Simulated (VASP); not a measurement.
Runs of VASP 6.6.1 on TaBe. The structure is that of space group Fd-3m (No. 227), or close to it. The cells are those of the table. 

```csv
task,cell,k mesh,cutoff (eV),gap on the mesh (eV),pressure (GPa),relaxed volume (Å³/atom)
relaxation of cell and atoms,"relaxed from a = 4.194 Å, angles 60.0°, 4 atoms",6 × 6 × 6,600,none,-0.2,14.43
single point,"a = 4.334 Å, angles 60.0°, 4 atoms",6 × 6 × 6,520,none,0.2,-
single point,"a = 4.337 Å, angles 60.0°, 4 atoms",14 × 14 × 14,520,none,(a),-
relaxation of cell and atoms,"relaxed from a = 4.334 Å, angles 60.0°, 4 atoms",14 × 14 × 14,600,none,0.0,14.44
```

Alike in all rows: level PBE; potentials or basis VASP PAW PBE potentials, release 64 (Ta_pv, Be); no spin polarisation; smearing gaussian 0.1 eV.

**Question.** Estimate the missing entries.

**Answer.** (a) 0.1.

Caveats: spin-orbit coupling is left out, which moves the levels of the heavy elements.

A k mesh can miss the band edges, and the runs leave out spin-orbit coupling on Ta.

A gap of «none» marks levels without a gap at the run's occupations.

Wall-clock times with 4 atoms in the input: PBE single point (2 runs), 39 s to 2.5 min each; PBE cell relaxation (2 runs), 2 to 13 min each. They ran on one MPI rank of virtual AMD Turin. Launch command: `mpirun -np 1 vasp_std > vasp.out`. Each time covers all that its run computed. The hosts were shared, so the times are rough.
